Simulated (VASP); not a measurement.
# GaMo59S119 (a cell with a defect) in VASP: notebook

Runs on GaMo59S119 (a cell with a defect). Level: PBE. Tasks: single point.

Program: VASP 6.6.1. These are calculated values, not measurements. Logs are shortened: lines on timing, memory, paths and dates and some standing lists are left out, and cuts for length are marked.

## Step 1: The cell of the first run

The cell holds a defect, 179 atoms: a = 15.612 Å, b = 16.224 Å, c = 12.083 Å, α = 90.00°, β = 90.00°, γ = 90.00°.

## Step 2: Single point, PBE

Input file INCAR:

```
PREC     = Accurate       # precision mode
ENCUT    = 400            # plane-wave cutoff, eV
EDIFF    = 1E-6           # SCF threshold, eV
ISMEAR   = -1             # smearing method
SIGMA    = 0.01           # smearing width, eV
LREAL    = Auto         
LASPH    = True           # aspherical terms in the spheres
NELM     = 120            # most SCF steps
ALGO     = Normal         # electronic algorithm
ISIF     = 2              # what is computed and relaxed
LWAVE    = False          # write WAVECAR
LCHARG   = False          # write CHGCAR
GGA      = PE             # functional
NBANDS   = 872            # bands
NELECT   = 1552.0       
GGA_COMPAT= False        
LUSENCCL = False
```

Input file KPOINTS:

```
Automatic mesh
0
Gamma
  1 1 1
```

Input file POSCAR:

```
GaMo59S119
1.0
   15.6116446600      0.0000001400      0.0000000000
   -0.0000001500     16.2240970400      0.0000000000
    0.0000000000      0.0000000000     12.0827026900
Mo S Ga
59 119 1
Direct
   -0.0002708213      0.2223214636      0.2500433949
    0.0998701317      0.0558431686      0.2499525212
   -0.0003783703      0.1116038690      0.7499981778
    0.0995900224      0.2782473487      0.7499934603
    0.0011738727      0.5564343567      0.2502024653
    0.0990695786      0.3891674816      0.2503112985
[... 171 lines left out ...]
    0.9010670207      0.9453676119      0.1195782133
    0.6398753813      0.5335948059      0.2507563149
```

Potentials or basis: VASP PAW PBE potentials, release 64 (Mo_sv, S, Ga_d).

Launch:

```bash
$ cat potpaw_PBE.64/Mo_sv/POTCAR potpaw_PBE.64/S/POTCAR potpaw_PBE.64/Ga_d/POTCAR > POTCAR
$ mpirun -np 1 vasp_gam > vasp.out
```

OUTCAR:

```text
PREC = Accurate
   ENCUT = 400
   EDIFF = 1E-6
   ISMEAR = -1
   LREAL = Auto
   LASPH = True
   NELM = 120
   ISIF = 2
   GGA = PE
   NELECT = 1552.0

 ion  position               nearest neighbor table
   1  1.000  0.222  0.250-  63 2.39  67 2.39  62 2.39  66 2.39 158 2.39 162 2.39  13 3.11  48 3.11
                            49 3.11   6 3.12  53 3.12   2 3.12
   2  0.100  0.056  0.250-  86 2.39  90 2.39  66 2.39  62 2.39  79 2.39  83 2.39   9 3.11  14 3.11
                            49 3.11  13 3.11  21 3.12   1 3.12
   3  1.000  0.112  0.750- 156 2.39 160 2.39  60 2.39  64 2.39  61 2.39  65 2.39  59 3.12   4 3.12
                            15 3.12  50 3.12  12 3.12  51 3.12
   4  0.100  0.278  0.750-  64 2.39  60 2.39  84 2.39  88 2.39  69 2.39  73 2.39  16 3.12   3 3.12
                            19 3.12   7 3.12  15 3.12  51 3.12
   5  0.001  0.556  0.250-  71 2.38 170 2.38  75 2.39 166 2.39  70 2.40  74 2.40  52 3.04  17 3.08
                            10 3.11   6 3.11  57 3.13  53 3.14
   6  0.099  0.389  0.250-  94 2.38  98 2.38  70 2.39  74 2.39  63 2.39  67 2.39  53 3.11  18 3.11
                             5 3.11   1 3.12  13 3.12  17 3.13
   7  1.000  0.445  0.750-  68 2.39  72 2.39  69 2.39  73 2.39 164 2.39 168 2.39  51 3.12   8 3.12
                            55 3.12   4 3.12  19 3.12  54 3.12
   8  0.100  0.612  0.750-  77 2.39  72 2.39  81 2.39  68 2.39  92 2.39  96 2.39  19 3.12  23 3.12
                             7 3.12  11 3.12  20 3.12  55 3.12
   9  0.001  0.890  0.250-  79 2.39  83 2.39  78 2.39  82 2.39 178 2.39 174 2.39  57 3.10   2 3.11
[... 25 lines left out ...]
  22  0.302  0.722  0.251- 102 2.39 106 2.40 125 2.40  95 2.40 129 2.41  99 2.41  34 3.09  29 3.09
                            33 3.12  17 3.12  10 3.14  21 3.15
  23  0.200  0.778  0.750-  81 2.39 104 2.39  77 2.39 100 2.39 101 2.39 105 2.39  24 3.12   8 3.12
                            20 3.12  35 3.12  11 3.12  12 3.12
  24  0.300  0.945  0.750- 100 2.39 104 2.39 123 2.39  89 2.39  85 2.39 127 2.39  23 3.12  12 3.12
                            36 3.12  35 3.12  27 3.12  15 3.12
  25  0.399  0.221  0.250- 115 2.38 110 2.38 114 2.38 111 2.38  87 2.40  91 2.40  30 3.07  14 3.10
                            26 3.10  13 3.12  18 3.13  37 3.14
  26  0.499  0.056  0.250- 126 2.38 130 2.38 137 2.39 133 2.39 114 2.39 110 2.39  37 3.10  25 3.10
                            44 3.11  33 3.11  14 3.12  38 3.14
  27  0.400  0.112  0.750-  89 2.39  85 2.39 109 2.39 108 2.39 112 2.39 113 2.39  15 3.12  16 3.12
                            39 3.12  28 3.12  36 3.12  24 3.12
  28  0.500  0.278  0.750- 135 2.39 131 2.39 108 2.39 112 2.39 117 2.39 120 2.39  39 3.12  31 3.12
                            42 3.12  16 3.12  40 3.12  27 3.12
  29  0.392  0.552  0.254- 122 2.21  95 2.35 118 2.35  99 2.35 121 2.38  17 3.02  18 3.03  22 3.09
                            30 3.16  34 3.38
  30  0.496  0.385  0.250- 115 2.38 111 2.38 121 2.38 118 2.39 141 2.40 145 2.41  25 3.07  18 3.09
                            37 3.12  29 3.16  41 3.20
  31  0.400  0.445  0.750- 120 2.39 117 2.39  97 2.39  93 2.39 116 2.39 119 2.39  42 3.12  20 3.12
                            28 3.12  19 3.12  32 3.12  16 3.12
  32  0.500  0.612  0.750- 139 2.39 143 2.39 116 2.39 124 2.39 119 2.39 128 2.39  42 3.12  43 3.12
                            35 3.12  20 3.12  46 3.12  31 3.12
  33  0.398  0.890  0.251- 103 2.38 107 2.39 126 2.39 130 2.40 125 2.40 129 2.41  34 3.03  21 3.09
                            14 3.09  26 3.11  22 3.12  44 3.16
  34  0.500  0.732  0.254- 122 2.21 125 2.35 149 2.35 129 2.35 153 2.38  44 3.02  33 3.03  22 3.09
                            45 3.16  29 3.38
  35  0.400  0.778  0.750- 101 2.39 127 2.39 105 2.39 123 2.39 124 2.39 128 2.39  20 3.12  46 3.12
                            32 3.12  23 3.12  24 3.12  36 3.12
  36  0.500  0.945  0.750- 151 2.39 109 2.39 147 2.39 123 2.39 127 2.39 113 2.39  47 3.12  24 3.12
                            46 3.12  27 3.12  39 3.12  35 3.12
  37  0.600  0.221  0.250- 133 2.38 137 2.38 134 2.40 115 2.40 138 2.40 111 2.40  41 3.07  26 3.10
                            38 3.10  30 3.12  48 3.14  25 3.14
  38  0.700  0.056  0.250- 150 2.38 154 2.38 157 2.39 161 2.39 133 2.39 137 2.39  44 3.10  37 3.10
                            48 3.10  56 3.11  49 3.13  26 3.14
  39  0.600  0.112  0.750- 136 2.39 132 2.39 109 2.39 113 2.39 131 2.39 135 2.39  28 3.12  27 3.12
                            40 3.12  47 3.12  50 3.12  36 3.12
  40  0.700  0.278  0.750- 131 2.39 144 2.39 135 2.39 159 2.39 140 2.39 155 2.39  42 3.12  54 3.12
                            28 3.12  39 3.12  51 3.12  50 3.12
  41  0.701  0.383  0.250- 134 2.36 138 2.36 169 2.41 165 2.41 145 2.44 141 2.46 179 2.63  48 3.05
                            37 3.07  53 3.11  30 3.20  52 3.29
  42  0.599  0.445  0.750- 144 2.39 117 2.39 120 2.39 140 2.39 139 2.39 143 2.40  32 3.12  31 3.12
                            40 3.12  28 3.12  54 3.12  43 3.13
  43  0.700  0.612  0.750- 167 2.39 148 2.39 152 2.39 163 2.39 139 2.39 143 2.40  32 3.12  46 3.12
[... 150 lines left out ...]
 177  0.802  0.781  0.120-  45 2.38  56 2.38  57 2.40
 178  0.901  0.945  0.120-  56 2.39  49 2.39   9 2.39
 179  0.640  0.534  0.251- 122 2.24 141 2.32 142 2.32 145 2.37 146 2.37  52 2.63  41 2.63

  LATTYP: Found a simple orthorhombic cell.
 ALAT       =    12.0827026900
 B/A-ratio  =     1.2920656132
 C/A-ratio  =     1.3427539729

  Lattice vectors:

 A1 = (   0.0000000000,   0.0000000000,  12.0827026900)
 A2 = (  15.6116446600,   0.0000001400,   0.0000000000)
 A3 = (  -0.0000001500,  16.2240970400,   0.0000000000)

Analysis of symmetry for initial positions (statically):
[... 44 lines left out ...]

  position of ions in fractional coordinates (direct lattice)
     0.999729179  0.222321464  0.250043395
     0.099870132  0.055843169  0.249952521
     0.999621630  0.111603869  0.749998178
     0.099590022  0.278247349  0.749993460
     0.001173873  0.556434357  0.250202465
     0.099069579  0.389167482  0.250311299
[... 104 lines left out ...]
     0.498490531  0.275045503  0.380540440
     0.399472584  0.222711559  0.880093905
   k-points           NKPTS =      1   k-points in BZ     NKDIM =      1   number of bands    NBANDS=    872
   number of dos      NEDOS =    301   number of ions     NIONS =    179
   total plane-waves  NPLWV = 933120
   dimension x,y,z NGX =   108 NGY =  108 NGZ =   80
   dimension x,y,z NGXF=   216 NGYF=  216 NGZF=  160
   ions per type =              59 119   1
   NGX,Y,Z   is equivalent  to a cutoff of  11.50, 11.07, 11.01 a.u.
   NGXF,Y,Z  is equivalent  to a cutoff of  23.00, 22.13, 22.01 a.u.
 SYSTEM =  unknown system
   PREC   = accura    normal or accurate (medium, high low for compatibility)
   ISTART =      0    job   : 0-new  1-cont  2-samecut
   ICHARG =      2    charge: 1-file 2-atom 10-const
   ISPIN  =      1    spin polarized calculation?
   LNONCOLLINEAR =      F non collinear calculations
   LSORBIT =      F    spin-orbit coupling
   LASPH  =      T    aspherical Exc in radial PAW
   ENCUT  =  400.0 eV  29.40 Ry    5.42 a.u.  25.46 26.46 19.70*2*pi/ulx,y,z
   NELM   =    120;   NELMIN=  2; NELMDL= -5     # of ELM steps
   EDIFF  = 0.1E-05   stopping-criterion for ELM
   LREAL  =      T    real-space projection
   EDIFFG = 0.1E-04   stopping-criterion for IOM
   NSW    =      0    number of steps for IOM
   IBRION =     -1    ionic relax: 0-MD 1-quasi-New 2-CG
   NFREE  =      0    steps in history (QN), initial steepest desc. (CG)
   ISIF   =      2    stress and relaxation
   ISYM   =      2    0-nonsym 1-usesym 2-fastsym
   POTIM  = 0.5000    time-step for ionic-motion
   TEBEG  =    0.0;   TEEND  =   0.0 temperature during run
   PSTRESS=    0.0 pullay stress
   NELECT =    1552.0000    total number of electrons
   NUPDOWN=      -1.0000    fix difference up-down
   EMIN   =  10.00;   EMAX   =-10.00  energy-range for DOS
   EFERMI =   0.00;   METHOD = LEGACY
   ISMEAR =    -1;   SIGMA  =   0.01  broadening in eV -4-tet -1-fermi 0-gaus
   EFERMI_NEDOS =   21; number of points for ismear=-14 and -15
   IALGO  =     38    algorithm
   IMIX   =      4    mixing-type and parameters
     AMIX     =   0.40;   BMIX     =  1.00
     AMIX_MAG =   1.60;   BMIX_MAG =  1.00
  volume/ion in A,a.u.               =      17.10       115.38
  Fermi-wavevector in a.u.,A,eV,Ry     =   1.305512  2.467061 23.189259  1.704362
  Thomas-Fermi vector in A             =   2.436376
   LORBIT       =      0    0 simple, 1 ext, 2 COOP (PROOUT), +10 PAW based schemes
   GGA     = PE    functional components
   LHFCALC =     F    Hartree Fock is set to
   AEXX    =    0.0000 exact exchange contribution
   IVDW    =     0    specifies the selected vdW correction
   LEPSILON=     F    determine dielectric tensor
   LRPA    =     F    only Hartree local field effects (RPA)
 non-spin polarized calculation
  energy-cutoff  :      400.00
  volume of cell :     3060.37
 maximum number of plane-waves:     27791
 NGX is ok and might be reduce to   108
   NGX = 51   NGY = 53   NGZ = 39

 number of electron    1552.0000388 magnetization

 Free energy of the ion-electron system (eV)
  ---------------------------------------------------
  ext. energy  EPLUGINS =         0.00000000
  ---------------------------------------------------
  free energy    TOTEN  =     -1292.56246768 eV

  energy without entropy =    -1292.56191134  energy(sigma->0) =    -1292.56218951

 E-fermi :   7.9674     XC(G=0): -11.0563

 val. band max:        7.9048876679   @ k =   0.0000   0.0000   0.0000
 cond. band min:       8.0299916226   @ k =   0.0000   0.0000   0.0000
 fundamental gap:      0.1251039547
 Fermi energy:         7.9674396452

 k-point     1 :       0.0000    0.0000    0.0000
  band No.  band energies     occupation
      1     -53.4881      2.00000
      2     -53.4757      2.00000
      3     -53.4748      2.00000
      4     -53.4743      2.00000
      5     -53.4728      2.00000
      6     -53.4636      2.00000
[... 780 lines left out ...]
    787       9.1190      0.00000
    788       9.1531      0.00000
 [bands above 788 left out]

------------------------ aborting loop because EDIFF is reached ----------------------------------------

  FORCE on cell =-STRESS in cart. coord.  units (eV):
  Direction    XX          YY          ZZ          XY          YZ          ZX
  --------------------------------------------------------------------------------------
  -------------------------------------------------------------------------------------
  Total      130.6091730    133.3757737     69.9247719      2.2013191      0.2585811     -0.4469775
  in kB       68.3771476     69.8255318     36.6073556      1.1524453      0.1353736     -0.2340038
  external PRESSURE =      58.2700117 kB  Pullay stress =       0.0000000 kB

 VOLUME and BASIS-vectors are now :
 -----------------------------------------------------------------------------
  energy-cutoff  :      400.00
  volume of cell :     3060.37
      direct lattice vectors                 reciprocal lattice vectors
    15.611644660  0.000000140  0.000000000     0.064054750  0.000000001 -0.000000000
    -0.000000150 16.224097040  0.000000000    -0.000000001  0.061636712  0.000000000
     0.000000000  0.000000000 12.082702690     0.000000000 -0.000000000  0.082762940

 POSITION                                       TOTAL-FORCE (eV/Angst)
 -----------------------------------------------------------------------------------
     15.60742      3.60697      3.02120        -0.001191      0.000343      0.000725
      1.55914      0.90601      3.02010         0.000677      0.000123     -0.000981
     15.60574      1.81067      9.06201         0.000466     -0.000382      0.000328
      1.55476      4.51431      9.06195         0.001043      0.000417      0.000349
      0.01833      9.02764      3.02312        -0.001554     -0.005093      0.002783
      1.54664      6.31389      3.02444         0.005124      0.002458      0.005573
[... 171 lines left out ...]
     14.06714     15.33774      1.44483        -0.000787     -0.001127      0.014434
      9.98951      8.65709      3.02981        -0.095721      0.051569      0.032731
 -----------------------------------------------------------------------------------
    total drift:                                0.003515     -0.015494      0.001531

  FREE ENERGIE OF THE ION-ELECTRON SYSTEM (eV)
  ---------------------------------------------------
  free  energy   TOTEN  =     -1292.5624676772 eV

  energy  without entropy=    -1292.5619113432  energy(sigma->0) =    -1292.56218951
```

It took 5.6 min on 1 × NVIDIA H100 80GB with 1 thread of AMD EPYC 7R13 (Zen 3), shared host; peak memory 2.5 GiB.

What came out:

```
Free energy   : -1292.5625 eV
Largest force : 0.629 eV/Å
```

Caveat: the k points lie up to 0.52 Å⁻¹ apart; the cell carries a net charge on a neutralising background, which shifts energy and pressure; the cell is charged against a uniform background, so pressure and absolute levels hang on convention.

[end of part 1 of 2]
